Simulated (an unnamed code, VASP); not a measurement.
# Two plane-wave programs on Ta

```xyz
1
Lattice="2.6838 0.0000 0.0000 0.0000 2.6838 0.0000 0.0000 0.0000 2.6838" Properties=species:S:1:pos:R:3 pbc="T T T"
Ta    0.0000    0.0000    0.0000
```

Alike in both runs: functional LDA; k mesh 12 × 12 × 12; occupations fermi-dirac, width 0.1 eV; no spin polarisation.

The unnamed code relaxed the structure, and its values are those at the end. VASP's run is a single point on that final structure, the one shown.

```csv
,VASP,unnamed code
version,VASP 6.6.1,unnamed code
potentials or method,"VASP PAW LDA potentials, release 64 (Ta_pv), cutoff 520 eV","plane waves (420 eV) with PAW, scalar-relativistic"
valence electrons in the cell,11,13
```

VASP gave:

| Quantity | Value |
| --- | --- |
| pressure (GPa) | 0.6 |

**Question.** Estimate the unnamed code's values.

**Answer.** Pressure (GPa): 0.0.

LDA's correlation is that of Perdew and Zunger in VASP and of Perdew and Wang (1992) in the unnamed code. VASP's potentials hold 11 valence electrons a cell and the unnamed code's 13, so a difference there can come from the potentials and not from the codes.

Spin-orbit coupling is off throughout.
